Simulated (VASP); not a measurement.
Input of a VASP 6.6.1 run:

File INCAR:

```
SYSTEM = Li27HN
PREC     = Accurate       ! precision mode
ENCUT    = 520            ! plane-wave cutoff, eV
EDIFF    = 1E-6           ! SCF threshold, eV
ISMEAR   = 0              ! smearing method
SIGMA    = 0.15           ! smearing width, eV
LREAL    = Auto         
LASPH    = .True.         ! aspherical terms in the spheres
NELM     = 60             ! most SCF steps
ALGO     = Normal         ! electronic algorithm
ISIF     = 2              ! what is computed and relaxed
LWAVE    = .False.        ! write WAVECAR
LCHARG   = .True.         ! write CHGCAR
GGA      = PE             ! functional
LELF     = .True.         ! ELF
LVHAR    = .True.       
NBANDS   = 64             ! bands
```

The input KPOINTS:

```
regular mesh
0
Gamma
  2 2 1
  0 0 0
```

File POSCAR:

```
Li27HN
1.0
   10.4700000000      0.0000000000      0.0000000000
    0.0000000000     10.4700000000      0.0000000000
    0.0000000000      0.0000000000     16.4900000000
Li N H
27 1 1
Direct
    0.0000000000      0.0000000000      0.0606428138
    0.3333333333      0.0000000000      0.0606428138
    0.6666666667      0.0000000000      0.0606428138
    0.0000000000      0.3333333333      0.0606428138
    0.3333333333      0.3333333333      0.0606428138
    0.6666666667      0.3333333333      0.0606428138
    0.0000000000      0.6666666667      0.0606428138
    0.3333333333      0.6666666667      0.0606428138
    0.6666666667      0.6666666667      0.0606428138
    0.1613618911      0.1692161414      0.1660204366
    0.5102011461      0.1653926457      0.1636855064
    0.8314351480      0.1574910220      0.1610711340
    0.1505000955      0.5001742120      0.1795743481
    0.5027474690      0.5020329513      0.1632930261
    0.8494441261      0.4984188157      0.1689355973
    0.1670999045      0.8369200573      0.1657261371
    0.5159618911      0.8296133715      0.1667827168
    0.8304849093      0.8467459408      0.1608895088
   -0.0027808978      0.0048218720      0.2683978775
    0.3383098376      0.0020021968      0.2641285628
    0.6721128940      0.0030821394      0.2721641601
   -0.0293291309      0.3447181471      0.2698132808
    0.3479183381      0.3297108883      0.2629954518
    0.6937099331      0.3514328558      0.2678798059
   -0.0177609360      0.6695531041      0.2637816859
    0.3503272206      0.6693413563      0.2663984839
    0.7219915950      0.6322097421      0.2734402668
    0.8803417383      0.5108662846      0.2781055791
    0.9126436485      0.5102305635      0.3375318375
```

Potentials or basis: VASP PAW PBE potentials, release 64 (Li_sv, N, H).

Run with:

```bash
$ cat potpaw_PBE.64/Li_sv/POTCAR potpaw_PBE.64/N/POTCAR potpaw_PBE.64/H/POTCAR > POTCAR
$ mpirun -np 1 vasp_std > vasp.out
```

Task: Predict the band gap on the k mesh.

Result: Zero (an odd number of electrons rules out a gap without spin polarisation).

Task: Predict the largest force.

Result: 0.402 eV/Å.

Forces in eV/Å, atoms in the order of the input:
```
Li   0.069 -0.005 -0.054
Li   0.039  0.008  0.089
Li  -0.059  0.001 -0.140
Li   0.018 -0.072 -0.058
Li  -0.035  0.011  0.095
Li   0.012  0.011  0.023
Li   0.024  0.087 -0.057
Li  -0.041 -0.004  0.106
Li   0.039 -0.019  0.007
Li  -0.005  0.026  0.010
Li   0.032  0.042  0.026
Li   0.013  0.007 -0.001
Li   0.185 -0.009 -0.186
Li  -0.012 -0.002  0.006
Li  -0.009  0.006 -0.103
Li  -0.024 -0.038  0.012
Li   0.008 -0.011  0.009
Li   0.013 -0.018  0.009
Li   0.013 -0.009 -0.001
Li  -0.007 -0.005 -0.024
Li  -0.002  0.013 -0.003
Li   0.044  0.066 -0.028
Li   0.001  0.006  0.021
Li   0.214  0.171  0.029
Li   0.014 -0.107 -0.005
Li  -0.029 -0.005  0.003
Li   0.119 -0.091  0.036
N   -0.384 -0.040  0.112
H   -0.250 -0.021  0.069
```

Caveat: there is no dipole correction, which matters where the two faces differ.

The PBE single point behind this (29 atoms in its input) needed 21 min on one MPI rank of Intel Xeon Platinum 8259CL (Skylake/Cascade Lake). The host was shared with other jobs, which can slow a run.
